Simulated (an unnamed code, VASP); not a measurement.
## Li2Ag3: VASP beside the unnamed code

INCAR

```
PREC = Accurate ; ENCUT = 880
EDIFF = 1E-7 ; ISMEAR = 0
SIGMA = 0.1 ; LREAL = False
LASPH = True ; NELM = 120
ALGO = Normal ; ISIF = 3
LWAVE = False ; LCHARG = False
GGA = PE ; IBRION = 2
NSW = 90 ; EDIFFG = -0.04
GGA_COMPAT = False ; NELMIN = 4
```

Contents of KPOINTS:

```
regular mesh
0
Gamma
  6 6 6
```

File POSCAR:

```
Li2Ag3
1.0
    3.6740751100      0.0000000000      0.0000000000
    0.0000000000      3.6740751100      0.0000000000
    0.0000000000      0.0000000000      3.6740751100
Li Ag
2 3
Direct
    0.0000000000      0.0000000000      0.0000000000
    0.5000000000      0.5000000000      0.5000000000
    0.5000000000      0.0000000000      0.0000000000
    0.0000000000      0.5000000000      0.0000000000
    0.0000000000      0.0000000000      0.5000000000
```

Input for the unnamed code:

```yaml
crystal:
  lattice:
    - [3.67407511, 0.0, 0.0]
    - [0.0, 3.67407511, 0.0]
    - [0.0, 0.0, 3.67407511]
  atoms:
    - { symbol: Li, position: [0.0, 0.0, 0.0] }
    - { symbol: Li, position: [0.5, 0.5, 0.5] }
    - { symbol: Ag, position: [0.5, 0.0, 0.0] }
    - { symbol: Ag, position: [0.0, 0.5, 0.0] }
    - { symbol: Ag, position: [0.0, 0.0, 0.5] }
basis:
  ecutwfc: 420
kpoints:
  mp_grid: { grid: [6, 6, 6] }
hamiltonian:
  xc: pbe
scf:
  occupations: { method: gaussian, width: 0.1 }
  lower_state_search: "off"
output:
  forces: true
  stress: true
  eigenvalues: true
relax:
  adjacent_minimum: "off"
  f_tol: 0.04
  max_steps: 70
  cell: { stress_tol: 0.4 }
```

Alike in both runs: task relaxation of cell and atoms; functional PBE; k mesh 6 × 6 × 6; occupations gaussian, width 0.1 eV; no spin polarisation.

```csv
,VASP,unnamed code
version,VASP 6.6.1,unnamed code
potentials or method,"VASP PAW PBE potentials, release 64 (Li_sv, Ag_sv_GW), cutoff 880 eV","scalar-relativistic, plane waves, PAW"
valence electrons in the cell,63,63
```

|  | VASP | unnamed code | unnamed code less VASP |
| --- | --- | --- | --- |
| gap on the k mesh at the Fermi level, each at its own relaxed structure (eV) | none | none | - |
| relaxed volume (Å³/atom) | 19.14 | 19.54 | +0.395 |
| relaxed length of the cell vector where the two differ most in proportion (Å) | 4.574 | 4.606 | +0.0312 |

A gap of «none» marks a metal or a gap that the smearing closes.

Noted on VASP's run: the volume moved by over 15 %.

Cost of the runs:

|  | VASP | unnamed code |
| --- | --- | --- |
| wall time | not given | 23 s |
| run on | 1 core | 1 thread |
| processor | AMD EPYC 7R43 (Zen 3) | Intel Xeon Platinum 8375C (Ice Lake) |
| launch command | `mpirun -np 1 vasp_std > vasp.out` | `dft run input.yaml --threads 1 --pin off --max-ram 2048MiB --backend cpu --events-out ev --progress --plain --runs-dir out` |

Each time is that of a single run on a host shared with other jobs, which can slow it. The unnamed code's time covers its whole relaxation, of 11 steps. The unnamed code was a development build. These times show the scale of the cost.
